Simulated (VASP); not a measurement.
Here is a VASP 6.6.1 calculation.

File POSCAR:

```
NiO
1.0
    0.0000000000      2.1050000000      2.1050000000
    2.1050000000      0.0000000000      2.1050000000
    2.1050000000      2.1050000000      0.0000000000
Ni O
1 1
Direct
    0.0000000000      0.0000000000      0.0000000000
    0.5000000000      0.5000000000      0.5000000000
```

INCAR.step1

```
  PREC = Accurate
  ENCUT = 660
  ISMEAR = -1
  SIGMA = 0.1
  LREAL = F
  LASPH = T
  NELM = 120
  NBANDS = 15
  GGA = PE
  ALGO = Normal
  EDIFF = 1E-5
  LWAVE = T
  LCHARG = F
  GGA_COMPAT = F
```

Contents of INCAR.step2:

```
  PREC = Accurate
  ENCUT = 660
  EDIFF = 1E-6
  ISMEAR = -1
  SIGMA = 0.1
  LREAL = F
  LASPH = T
  NELM = 120
  ALGO = Normal
  ISIF = 2
  LWAVE = F
  LCHARG = F
  METAGGA = R2SCAN
  LMIXTAU = T
  NBANDS = 15
  ISTART = 1
  GGA_COMPAT = F
```

The input KPOINTS:

```
regular mesh
0
Gamma
  2 2 2
```

Potentials or basis: VASP PAW PBE potentials, release 64 (Ni, O).

The run is started by

```console
$ cat potpaw_PBE.64/Ni/POTCAR potpaw_PBE.64/O/POTCAR > POTCAR
$ cp INCAR.step1 INCAR
$ mpirun -np 1 vasp_std > vasp.out
$ cp INCAR.step2 INCAR
$ mpirun -np 1 vasp_std > vasp.out
```

Problem. Predict the pressure.

Solution. -21.0 GPa.

Problem. Estimate the band gap on the k mesh.

Solution. Zero (bands 8 and 9 overlap by 2.65 eV).

Caveat: the k points lie up to 1.29 Å⁻¹ apart, too coarse for converged energies and pressures of a metal; the PAW data sets were made with another functional, which shifts forces and pressure a little; the run has no spin polarisation; semilocal functionals often make such compounds metallic where correlation or magnetic order opens a gap, which also shifts bond lengths. Spin polarisation is off, so any magnetic state and its effect on volume and gap are missing.

The r2SCAN single point behind this (2 atoms in its input) took 15 s of wall time on one MPI rank of Intel Xeon 8481C. The host was shared, so the time is rough.
